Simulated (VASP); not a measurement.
Set up this calculation in VASP 6.6.1, as the native input.

* Task: single point
* Functional: LDA
* Potentials or basis: VASP PAW LDA potentials, release 64 (Ni)
* Cutoff: 520 eV
* k mesh: 17 × 17 × 9
* Occupations: fermi-dirac, width 0.05 eV
* Spin: collinear spin, ferromagnetic start
* Starting moments: [0.629, 0.629] μB
* Dipole correction: no
* Further INCAR settings: ALGO = Normal; EDIFF = 1e-06; NBANDS = 21

The structure of Ni lies in POSCAR:

```
Ni
1.0
    2.5104530523      0.0000000000      0.0000000000
   -1.2552265261      2.1741161183      0.0000000000
    0.0000000000      0.0000000000      4.1257137958
Ni
2
Direct
    0.3333333333      0.6666666667      0.2500000000
    0.6666666667      0.3333333333      0.7500000000
```

This isn't the form of Ni at room conditions, which is fcc.

One way to write it, as run:

INCAR

```
SYSTEM = Ni
PREC = Accurate
ENCUT = 520
EDIFF = 1E-6
ISMEAR = -1
SIGMA = 0.05
LREAL = .FALSE.
LASPH = .TRUE.
NELM = 150
ALGO = Normal
ISIF = 2
LWAVE = .FALSE.
LCHARG = .FALSE.
ISPIN = 2
MAGMOM = 0.629 0.629
LORBIT = 11
LMAXMIX = 4
GGA = CA
NBANDS = 21
```

KPOINTS

```
regular mesh
0
G
  17 17 9
  0 0 0
```

Potentials or basis: VASP PAW LDA potentials, release 64 (Ni).

Launch:

```console
$ cat potpaw_LDA.64/Ni/POTCAR > POTCAR
$ mpirun -np 1 vasp_std > vasp.out
```

It gave:

* Pressure: -21.3 GPa
* Net moment: 1.25 μB per cell
* Site moments: Ni +0.63 μB
* Valence electrons inside the program's atomic spheres: Ni 9.26

Caveat: the cell stands under tension.

It took 4.6 min on 1 thread of AMD EPYC 7R43 64-Core Processor (Zen 3), on a shared host, peak memory 0.17 GiB.
